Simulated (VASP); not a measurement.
Wanted: the native input for a VASP 6.6.1 run.

```yaml
Task: relaxation of cell and atoms
Functional: PBEsol
Potentials_or_basis: VASP PAW PBE potentials, release 64 (Be)
Cutoff: 600 eV
k_mesh: 24 × 24 × 12
Occupations: fermi-dirac, width 0.1 eV
Spin: no spin polarisation
Target_pressure: 47.9 GPa
Dipole_correction: no
Further_INCAR_settings: ALGO = Normal; EDIFF = 1e-06; IBRION = 2; EDIFFG = -0.002; NSW = 80; ISIF = 3
```

The structure of Be lies in POSCAR:

```
Be
1.0
    2.0665432161      0.0000000000      0.0000000000
   -1.0332716081      1.7896789232      0.0000000000
    0.0000000000      0.0000000000      3.2860569141
Be
2
Direct
    0.3333333333      0.6666666667      0.2500000000
    0.6666666667      0.3333333333      0.7500000000
```

The input as run:

INCAR

```
SYSTEM = Be
  ALGO = Normal
  EDIFF = 1E-6
  EDIFFG = -0.002
  ENCUT = 600
  GGA = PS
  IBRION = 2
  ISIF = 3
  ISMEAR = -1
  LASPH = .TRUE.
  LCHARG = .FALSE.
  LREAL = .FALSE.
  LWAVE = .FALSE.
  NELM = 60
  NSW = 80
  PREC = Accurate
  PSTRESS = 479.0
  SIGMA = 0.1
```

KPOINTS

```
k-points
0
G
  24 24 12
  0 0 0
```

Potentials or basis: VASP PAW PBE potentials, release 64 (Be).

Launch:

```bash
$ cat potpaw_PBE.64/Be/POTCAR > POTCAR
$ mpirun -np 1 vasp_std > vasp.out
```

Results of the run:

The relaxed volume is 6.09 Å³/atom. The relaxed cell is a = 2.068 Å, b = 2.068 Å, c = 3.291 Å, α = 90.00°, β = 90.00°, γ = 120.00°, the space group after relaxing (to 0.1 Å) is P6_3/mmc (No. 194) and the energy change on relaxing (the run minimises the enthalpy) is -5.3 meV/atom. The ionic steps are 3. The pressure after relaxing is 47.9 GPa. The band gap on the k mesh is zero (bands 2 and 3 overlap by 2.36 eV).

Caveat: the cell is relaxed towards a set pressure, so the run minimises the enthalpy, not the energy; the PAW data sets were made with another functional, which shifts forces and pressure a little.

Run time: 28 s on 1 thread of Intel Xeon 8481C, on a shared host, peak memory 0.15 GiB.
